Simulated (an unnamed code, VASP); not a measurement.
**Two plane-wave programs on WS2**

```
W S
1.0
     1.57381    0.90864    6.37024
    -1.57381    0.90864    6.37024
     0.00000   -1.81728    6.37024
W S
1 2
Direct
  0.99933 0.99933 0.99933
  0.74797 0.74797 0.74797
  0.58401 0.58401 0.58401
```

Alike in both runs: functional PBEsol; k mesh 14 × 14 × 14; occupations fermi-dirac, width 0.1 eV; no spin polarisation.

The unnamed code relaxed the structure, and its values are those at the end. VASP's run is a single point on that final structure, the one shown.

|  | VASP | unnamed code |
| --- | --- | --- |
| version | VASP 6.6.1 | unnamed code |
| potentials or method | VASP PAW PBE potentials, release 64 (W_sv, S) | PAW with the unnamed code's default frozen-core files, scalar-relativistic |
| plane-wave cutoff (eV) | 520 | 420 |
| valence electrons in the cell | 26 | 26 |

```tsv
	VASP	unnamed code	unnamed code less VASP
pressure (GPa)	0.1	0.0	-0.12
rms of the force components (eV/Å)	0.010	0.000	-0.0095
```

VASP's potentials were made for PBE, not for PBEsol.

Spin-orbit coupling is off throughout.

Run times:

- unnamed code: 81 s of wall time on 1 thread of an Intel Xeon 6975P-C (Granite Rapids), started by `dft run input.yaml --threads 1 --pin off --max-ram 3072MiB --backend cpu --events-out ev --progress --plain --runs-dir out`.

Each run was timed once on a host shared with other jobs, which can slow it. The unnamed code's time covers its whole relaxation, of 6 steps. The unnamed code was a development build.
